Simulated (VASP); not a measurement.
# CaO (F-43m) in VASP: notebook

Aim: see how the results for CaO move with the level of theory and the settings. Levels: PBEsol, PBE. Tasks: single point.

Program: VASP 6.6.1. These are calculated values, not measurements. Logs are shortened: lines on timing, memory, paths and dates and some standing lists are left out, and cuts for length are marked.

### 1 The cell of the first run

The structure is cubic, space group F-43m (No. 216). The conventional cell has a = 5.213 Å, b = 5.213 Å, c = 5.213 Å, α = 90.00°, β = 90.00°, γ = 90.00°. Within 3.0 Å of Ca (site symmetry -43m) lie 4 O at 2.26 Å. Within 3.0 Å of O (site symmetry -43m) lie 4 Ca at 2.26 Å.

### 2 Single point, PBEsol

Contents of INCAR:

```
SYSTEM = CaO
  PREC = Accurate
  ENCUT = 600
  EDIFF = 1E-6
  ISMEAR = 0
  SIGMA = 0.01
  LREAL = .False.
  LASPH = .True.
  NELM = 120
  ALGO = Normal
  ISIF = 2
  LWAVE = .False.
  LCHARG = .False.
  GGA = PS
  NBANDS = 15
  GGA_COMPAT = .False.
```

Contents of KPOINTS:

```
regular mesh
0
Gamma
  4 4 4
  0 0 0
```

Contents of POSCAR:

```
CaO
1.0
    0.0000000000      2.6067317366      2.6067317366
    2.6067317366      0.0000000000      2.6067317366
    2.6067317366      2.6067317366      0.0000000000
Ca O
1 1
Direct
    0.0000000000      0.0000000000      0.0000000000
    0.2500000000      0.2500000000      0.2500000000
```

Potentials or basis: VASP PAW PBE potentials, release 64 (Ca_sv, O).

The run is started by

```sh
cat potpaw_PBE.64/Ca_sv/POTCAR potpaw_PBE.64/O/POTCAR > POTCAR
mpirun -np 1 vasp_std > vasp.out
```

OUTCAR:

```text
SYSTEM = CaO
   PREC = Accurate
   ENCUT = 600
   EDIFF = 1E-6
   ISMEAR = 0
   LREAL = .False.
   LASPH = .True.
   NELM = 120
   ISIF = 2
   GGA = PS

 ion  position               nearest neighbor table
   1  0.000  0.000  0.000-   2 2.26   2 2.26   2 2.26   2 2.26
   2  0.250  0.250  0.250-   1 2.26   1 2.26   1 2.26   1 2.26

  LATTYP: Found a face centered cubic cell.
 ALAT       =     5.2134634732

  Lattice vectors:

 A1 = (   0.0000000000,   2.6067317366,   2.6067317366)
 A2 = (   2.6067317366,   0.0000000000,   2.6067317366)
 A3 = (   2.6067317366,   2.6067317366,   0.0000000000)

Analysis of symmetry for initial positions (statically):
=====================================================================
 Subroutine PRICEL returns:
 Original cell was already a primitive cell.

 Routine SETGRP: Setting up the symmetry group for a
 face centered cubic supercell.

 Subroutine GETGRP returns: Found 24 space group operations
 (whereof 24 operations were pure point group operations)
 out of a pool of 48 trial point group operations.

The static configuration has the point symmetry T_d .

Analysis of symmetry for dynamics (positions and initial velocities):
=====================================================================
 Subroutine PRICEL returns:
 Original cell was already a primitive cell.

 Routine SETGRP: Setting up the symmetry group for a
 face centered cubic supercell.

 Subroutine GETGRP returns: Found 24 space group operations
 (whereof 24 operations were pure point group operations)
 out of a pool of 48 trial point group operations.

The dynamic configuration has the point symmetry T_d .

 Subroutine INISYM returns: Found 24 space group operations
 (whereof 24 operations are pure point group operations),
 and found     1 'primitive' translations

----------------------------------------------------------------------------------------

                                     Primitive cell

  volume of cell :      35.4257

  direct lattice vectors                    reciprocal lattice vectors
     0.000000000  2.606731737  2.606731737    -0.191811069  0.191811069  0.191811069
     2.606731737  0.000000000  2.606731737     0.191811069 -0.191811069  0.191811069
     2.606731737  2.606731737  0.000000000     0.191811069  0.191811069 -0.191811069

  length of vectors
     3.686475375  3.686475375  3.686475375     0.332226516  0.332226516  0.332226516

  position of ions in fractional coordinates (direct lattice)
     0.000000000  0.000000000  0.000000000
     0.250000000  0.250000000  0.250000000

  ion indices of the primitive-cell ions
   primitive index   ion index
[... 70 lines left out ...]
   EMIN   =  10.00;   EMAX   =-10.00  energy-range for DOS
   EFERMI =   0.00;   METHOD = LEGACY
   ISMEAR =     0;   SIGMA  =   0.01  broadening in eV -4-tet -1-fermi 0-gaus
   EFERMI_NEDOS =   21; number of points for ismear=-14 and -15
   IALGO  =     38    algorithm
   IMIX   =      4    mixing-type and parameters
     AMIX     =   0.40;   BMIX     =  1.00
     AMIX_MAG =   1.60;   BMIX_MAG =  1.00
  volume/ion in A,a.u.               =      17.71       119.53
  Fermi-wavevector in a.u.,A,eV,Ry     =   1.256055  2.373599 21.465543  1.577673
  Thomas-Fermi vector in A             =   2.389781
   LORBIT       =      0    0 simple, 1 ext, 2 COOP (PROOUT), +10 PAW based schemes
   GGA     = PS    functional components
   LHFCALC =     F    Hartree Fock is set to
   AEXX    =    0.0000 exact exchange contribution
   IVDW    =     0    specifies the selected vdW correction
   LEPSILON=     F    determine dielectric tensor
   LRPA    =     F    only Hartree local field effects (RPA)
 non-spin polarized calculation
 Gauss-broadening in eV      SIGMA  =   0.01
  energy-cutoff  :      600.00
  volume of cell :       35.43
 maximum number of plane-waves:      1243
 NGX is ok and might be reduce to    30
   NGX = 15   NGY = 15   NGZ = 15

 number of electron      16.0000003 magnetization

 Free energy of the ion-electron system (eV)
  ---------------------------------------------------
  ext. energy  EPLUGINS =         0.00000000
  ---------------------------------------------------
  free energy    TOTEN  =       -12.96250577 eV

  energy without entropy =      -12.96250577  energy(sigma->0) =      -12.96250577

 E-fermi :   0.5033     XC(G=0):  -9.2817

 val. band max:        0.3305464961   @ k =  -0.2500   0.5000   0.2500
 cond. band min:       3.5290484845   @ k =   0.0000   0.0000   0.0000
 fundamental gap:      3.1985019884
 Fermi energy:         0.5033366031

 k-point     1 :       0.0000    0.0000    0.0000
  band No.  band energies     occupation
      1     -36.5849      2.00000
      2     -17.6059      2.00000
      3     -17.6059      2.00000
      4     -17.6059      2.00000
      5     -14.3651      2.00000
      6      -0.3040      2.00000
      7      -0.3040      2.00000
      8      -0.3040      2.00000
      9       3.5290      0.00000
     10       8.3113      0.00000
     11       8.3113      0.00000
     12       9.9581      0.00000
     13       9.9581      0.00000
     14       9.9581      0.00000
[... 113 lines left out ...]
      2     -18.3296      2.00000
      3     -17.8315      2.00000
      4     -17.7528      2.00000
      5     -13.4715      2.00000
      6      -0.5336      2.00000
      7      -0.2477      2.00000
      8       0.3305      2.00000
      9       5.2024      0.00000
     10       6.7153      0.00000
     11       8.8873      0.00000
     12       9.5954      0.00000
     13      10.3524      0.00000
     14      13.3197      0.00000
     15      13.5964      0.00000

------------------------ aborting loop because EDIFF is reached ----------------------------------------

  FORCE on cell =-STRESS in cart. coord.  units (eV):
  Direction    XX          YY          ZZ          XY          YZ          ZX
  --------------------------------------------------------------------------------------
  -------------------------------------------------------------------------------------
  Total       -0.2469995     -0.2469995     -0.2469995     -0.0000000     -0.0000000      0.0000000
  in kB      -11.1708853    -11.1708853    -11.1708853     -0.0000000     -0.0000000      0.0000000
  external PRESSURE =     -11.1708853 kB  Pullay stress =       0.0000000 kB

 VOLUME and BASIS-vectors are now :
 -----------------------------------------------------------------------------
  energy-cutoff  :      600.00
  volume of cell :       35.43
      direct lattice vectors                 reciprocal lattice vectors
     0.000000000  2.606731737  2.606731737    -0.191811069  0.191811069  0.191811069
     2.606731737  0.000000000  2.606731737     0.191811069 -0.191811069  0.191811069
     2.606731737  2.606731737  0.000000000     0.191811069  0.191811069 -0.191811069

 POSITION                                       TOTAL-FORCE (eV/Angst)
 -----------------------------------------------------------------------------------
      0.00000      0.00000      0.00000        -0.000000     -0.000000     -0.000000
      1.30337      1.30337      1.30337         0.000000      0.000000      0.000000
 -----------------------------------------------------------------------------------
    total drift:                               -0.000000     -0.000000     -0.000000

  FREE ENERGIE OF THE ION-ELECTRON SYSTEM (eV)
  ---------------------------------------------------
  free  energy   TOTEN  =       -12.9625057747 eV

  energy  without entropy=      -12.9625057747  energy(sigma->0) =      -12.96250577
```

OSZICAR:

```text
N       E                     dE             d eps       ncg     rms          rms(c)
DAV:   1     0.136434120242E+03    0.13643E+03   -0.89634E+03   240   0.118E+03
DAV:   2    -0.908902881706E+01   -0.14552E+03   -0.13548E+03   303   0.290E+02
DAV:   3    -0.151406414966E+02   -0.60516E+01   -0.60194E+01   296   0.633E+01
DAV:   4    -0.153576562336E+02   -0.21701E+00   -0.21697E+00   340   0.998E+00
DAV:   5    -0.153585505551E+02   -0.89432E-03   -0.89431E-03   296   0.765E-01    0.921E+00
DAV:   6    -0.131141811014E+02    0.22444E+01   -0.75038E+00   240   0.240E+01    0.420E+00
DAV:   7    -0.129911152292E+02    0.12307E+00   -0.75960E-01   263   0.818E+00    0.197E+00
DAV:   8    -0.129622048756E+02    0.28910E-01   -0.12791E-01   275   0.367E+00    0.441E-01
DAV:   9    -0.129612231656E+02    0.98171E-03   -0.82694E-03   320   0.754E-01    0.163E-01
DAV:  10    -0.129625112815E+02   -0.12881E-02   -0.10860E-03   247   0.276E-01    0.518E-02
DAV:  11    -0.129625122289E+02   -0.94741E-06   -0.42136E-04   275   0.153E-01    0.273E-02
DAV:  12    -0.129625066360E+02    0.55929E-05   -0.53948E-05   289   0.862E-02    0.519E-03
DAV:  13    -0.129625057747E+02    0.86129E-06   -0.35945E-06   289   0.231E-02
   1 F= -.12962506E+02 E0= -.12962506E+02  d E =-.114454-132
```

stdout:

```text
POSCAR found type information on POSCAR CaO
 POSCAR found :  2 types and       2 ions
 scaLAPACK will be used
 -----------------------------------------------------------------------------
|                                                                             |
|                                                                             |
|     You enforced a specific xc type in the INCAR file but a different       |
|     I HOPE YOU KNOW WHAT YOU ARE DOING!                                     |
|                                                                             |
 -----------------------------------------------------------------------------

 LDA part: xc-table for (Slater+PW92), standard interpolation
 POSCAR, INCAR and KPOINTS ok, starting setup
 FFT: planning ... GRIDC
 FFT: planning ... GRID_SOFT
 FFT: planning ... GRID
 WAVECAR not read
 entering main loop
```

It took 5.8 s on 1 thread of Intel Xeon 8259CL, shared host; peak memory 0.16 GiB.

Results:

| Property | Result |
| --- | --- |
| Free energy | -12.9625 eV |
| Pressure | -1.1 GPa |
| Band gap on the k mesh | 3.20 eV (least direct gap 3.83 eV) |

Levels at points of the mesh, in eV from the valence-band top:
| k point | band 5 | band 6 | band 7 | band 8 | band 9 | band 10 | band 11 | band 12 |
| --- | --- | --- | --- | --- | --- | --- | --- | --- |
| (0.00, 0.00, 0.00) | -14.70 | -0.63 | -0.63 | -0.63 | 3.20 | 7.98 | 7.98 | 9.63 |
| (0.50, 0.00, 0.00) | -14.02 | -1.02 | -0.37 | -0.37 | 6.07 | 7.87 | 7.87 | 8.11 |
| (0.50, 0.50, 0.00) | -13.82 | -1.46 | 0.00 | 0.00 | 4.84 | 6.58 | 9.04 | 9.37 |

Caveat: the k points lie up to 0.52 Å⁻¹ apart; the structure was generated, so it needn't be the stable form of CaO; the PAW data sets were made with another functional, which shifts forces and pressure a little.

### 3 Single point, PBE

Contents of INCAR:

```
SYSTEM = CaO
ALGO     = Normal         ! electronic algorithm
EDIFF    = 1E-6           ! SCF threshold, eV
ENCUT    = 600            ! plane-wave cutoff, eV
GGA      = PE             ! functional
GGA_COMPAT= .FALSE.      
ISIF     = 2              ! what is computed and relaxed
ISMEAR   = 0              ! smearing method
LASPH    = .TRUE.         ! aspherical terms in the spheres
LCHARG   = .FALSE.        ! write CHGCAR
LREAL    = .FALSE.        ! projectors in reciprocal space
LWAVE    = .FALSE.        ! write WAVECAR
NBANDS   = 15             ! bands
NELM     = 120            ! most SCF steps
PREC     = Accurate       ! precision mode
SIGMA    = 0.01           ! smearing width, eV
```

Contents of KPOINTS:

```
k-points
0
G
  4 4 4
  0 0 0
```

POSCAR is that of step 2.

Potentials or basis: VASP PAW PBE potentials, release 64 (Ca_sv, O).

The run is started by

```sh
cat potpaw_PBE.64/Ca_sv/POTCAR potpaw_PBE.64/O/POTCAR > POTCAR
mpirun -np 1 vasp_std > vasp.out
```

Wall time 5.5 s (1 thread of Intel Xeon 8259CL, shared host); peak memory 0.16 GiB.

It converged, with:

```
Free energy            : -12.4409 eV
Pressure               : 1.8 GPa
Band gap on the k mesh : 3.33 eV (least direct gap 3.95 eV)
```

Levels at points of the mesh, in eV from the valence-band top:
| k point | band 5 | band 6 | band 7 | band 8 | band 9 | band 10 | band 11 | band 12 |
| --- | --- | --- | --- | --- | --- | --- | --- | --- |
| (0.00, 0.00, 0.00) | -14.79 | -0.63 | -0.63 | -0.63 | 3.33 | 7.97 | 7.97 | 9.60 |
| (0.50, 0.00, 0.00) | -14.14 | -1.00 | -0.37 | -0.37 | 6.14 | 7.88 | 7.88 | 8.23 |
| (0.50, 0.50, 0.00) | -13.94 | -1.43 | 0.00 | 0.00 | 4.93 | 6.63 | 9.01 | 9.34 |

Caveat: the k points lie up to 0.52 Å⁻¹ apart; the structure was generated, so it needn't be the stable form of CaO.

### 4 Single point, PBE

Contents of INCAR:

```
SYSTEM = CaO
  PREC = Accurate
  ENCUT = 600
  EDIFF = 1E-6
  ISMEAR = 0
  SIGMA = 0.01
  LREAL = .FALSE.
  LASPH = .TRUE.
  NELM = 120
  ALGO = Normal
  ISIF = 2
  LWAVE = .FALSE.
  LCHARG = .TRUE.
  GGA = PE
  LELF = .TRUE.
  LVHAR = .TRUE.
  NBANDS = 15
  GGA_COMPAT = .FALSE.
```

Contents of KPOINTS:

```
regular mesh
0
G
  8 8 8
  0 0 0
```

POSCAR is that of step 3.

The run is started by

```sh
cat potpaw_PBE.64/Ca_sv/POTCAR potpaw_PBE.64/O/POTCAR > POTCAR
mpirun -np 1 vasp_std > vasp.out
```

It took 13 s on 1 thread of Intel Xeon 8259CL, shared host; peak memory 0.18 GiB.

It converged, with:

| Quantity | Value |
| --- | --- |
| Free energy | -12.4414 eV |
| Pressure | 1.8 GPa |
| Band gap on the k mesh | 3.33 eV (least direct gap 3.95 eV) |

Levels at points of the mesh, in eV from the valence-band top:
```
           k point  band 4  band 5  band 6  band 7  band 8  band 9  band 10  band 11  band 12  band 13
(0.00, 0.00, 0.00)  -18.09  -14.79   -0.63   -0.63   -0.63    3.33     7.97     7.97     9.60     9.60
(0.50, 0.00, 0.00)  -18.14  -14.14   -1.00   -0.37   -0.37    6.14     7.88     7.88     8.23     9.38
(0.50, 0.50, 0.00)  -18.23  -13.94   -1.43    0.00    0.00    4.93     6.63     9.01     9.34     9.34
```

Caveat: the structure was generated, so it needn't be the stable form of CaO.

### 5 Single point, PBE

Contents of INCAR:

```
SYSTEM = CaO
PREC = Accurate
ENCUT = 600
EDIFF = 1E-6
ISMEAR = 0
SIGMA = 0.01
LREAL = .False.
LASPH = .True.
NELM = 120
ALGO = Normal
ISIF = 2
LWAVE = .False.
LCHARG = .False.
GGA = PE
NBANDS = 15
GGA_COMPAT = .False.
```

Contents of KPOINTS:

```
regular mesh
0
Gamma
  10 10 10
  0 0 0
```

POSCAR is that of step 4.

The run is started by

```sh
cat potpaw_PBE.64/Ca_sv/POTCAR potpaw_PBE.64/O/POTCAR > POTCAR
mpirun -np 1 vasp_std > vasp.out
```

Wall time 22 s (1 thread of Intel Xeon 8259CL, shared host); peak memory 0.19 GiB.

It converged, with:

```yaml
Free_energy: -12.4414 eV
Pressure: 1.8 GPa
Band_gap_on_the_k_mesh: 3.33 eV (least direct gap 3.95 eV)
```

Levels at points of the mesh, in eV from the valence-band top:
```csv
k point,band 5,band 6,band 7,band 8,band 9,band 10,band 11,band 12
"(0.00, 0.00, 0.00)",-14.79,-0.63,-0.63,-0.63,3.33,7.97,7.97,9.60
"(0.50, 0.00, 0.00)",-14.14,-0.99,-0.37,-0.37,6.14,7.88,7.88,8.23
"(0.50, 0.50, 0.00)",-13.94,-1.43,0.00,0.00,4.93,6.63,9.01,9.34
```

Caveat: the structure was generated, so it needn't be the stable form of CaO.

### 6 Overview

| level | k mesh | gap on the mesh (eV) | pressure (GPa) |
| --- | --- | --- | --- |
| PBEsol | 4 × 4 × 4 | 3.20 | -1.1 |
| PBE | 4 × 4 × 4 | 3.33 | 1.8 |
| PBE | 8 × 8 × 8 | 3.33 | 1.8 |
| PBE | 10 × 10 × 10 | 3.33 | 1.8 |

Alike in all rows: task single point; potentials or basis VASP PAW PBE potentials, release 64 (Ca_sv, O); no spin polarisation; cell as given; cutoff (eV) 600; smearing gaussian 0.01 eV.

Caveats: some runs use coarse meshes; the structure was generated, so it needn't be the stable form of CaO; the PAW data sets were made with another functional, which shifts forces and pressure a little (at least some runs).

Total energies depend on the potentials used, so only differences within one code and one set of settings carry meaning.
